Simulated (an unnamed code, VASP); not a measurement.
# One calculation of MgS, two programs

Contents of INCAR:

```
SYSTEM = MgS
PREC = Accurate
ENCUT = 600
EDIFF = 1E-7
ISMEAR = 0
SIGMA = 0.01
LREAL = .FALSE.
LASPH = .TRUE.
NELM = 120
ALGO = Normal
ISIF = 3
LWAVE = .FALSE.
LCHARG = .FALSE.
GGA = PE
IBRION = 2
NSW = 80
EDIFFG = -0.001
GGA_COMPAT = .FALSE.
NELMIN = 4
```

KPOINTS

```
regular mesh
0
G
  8 8 8
  0 0 0
```

Contents of POSCAR:

```
MgS
1.0
    0.0000000000      2.6151298944      2.6151298944
    2.6151298944      0.0000000000      2.6151298944
    2.6151298944      2.6151298944      0.0000000000
Mg S
1 1
Direct
    0.0000000000      0.0000000000      0.0000000000
    0.5000000000      0.5000000000      0.5000000000
```

Input for the unnamed code:

```yaml
crystal:
  lattice:
    - [0.0, 2.6151298944, 2.6151298944]
    - [2.6151298944, 0.0, 2.6151298944]
    - [2.6151298944, 2.6151298944, 0.0]
  atoms:
    - { symbol: Mg, position: [0.0, 0.0, 0.0] }
    - { symbol: S, position: [0.5, 0.5, 0.5] }
basis:
  ecutwfc: 420
kpoints:
  mp_grid: { grid: [8, 8, 8] }
hamiltonian:
  xc: pbe
scf:
  occupations: { method: fixed }
output:
  forces: true
  stress: true
  eigenvalues: true
  write_density: true
  write_potential: true
  elf: true
  volumetric_format: npy
relax:
  adjacent_minimum: "off"
  f_tol: 0.001
  max_steps: 60
  cell: { stress_tol: 0.01 }
```

Alike in both runs: task relaxation of cell and atoms; functional PBE; k mesh 8 × 8 × 8; no spin polarisation.

|  | VASP | unnamed code |
| --- | --- | --- |
| version | VASP 6.6.1 | unnamed code |
| potentials or method | VASP PAW PBE potentials, release 64 (Mg, S) | scalar-relativistic, plane waves, PAW |
| plane-wave cutoff (eV) | 600 | 420 |
| occupations | gaussian, width 0.01 eV | fixed |
| valence electrons in the cell | 8 | 16 |

VASP gave:

| Property | Result |
| --- | --- |
| gap on the k mesh at the Fermi level, each at its own relaxed structure (eV) | 2.75 |
| relaxed volume (Å³/atom) | 17.81 |
| relaxed length of the cell vector where the two differ most in proportion (Å) | 3.694 |

Question: Which values does the unnamed code return?

Answer: gap on the k mesh at the Fermi level, each at its own relaxed structure (eV): 2.76; relaxed volume (Å³/atom): 17.88; relaxed length of the cell vector where the two differ most in proportion (Å): 3.698.

VASP's potentials hold 8 valence electrons a cell and the unnamed code's 16, so a difference there can come from the potentials and not from the codes.

Cost of the runs:

|  | unnamed code | VASP |
| --- | --- | --- |
| wall time | 7.2 s | not given |
| run on | 1 thread | 1 core |
| processor | Intel Xeon at 2.5 GHz (Skylake/Cascade Lake) | Intel Xeon 8259CL |
| launch command | `dft run input.yaml --threads 1 --pin off --max-ram 2560MiB --backend cpu --events-out ev --progress --plain --runs-dir out` | `mpirun -np 1 vasp_std > vasp.out` |

Each run was timed once on a host shared with other jobs, which can slow it. The unnamed code's time covers its whole relaxation, of 3 steps. The unnamed code was a development build.
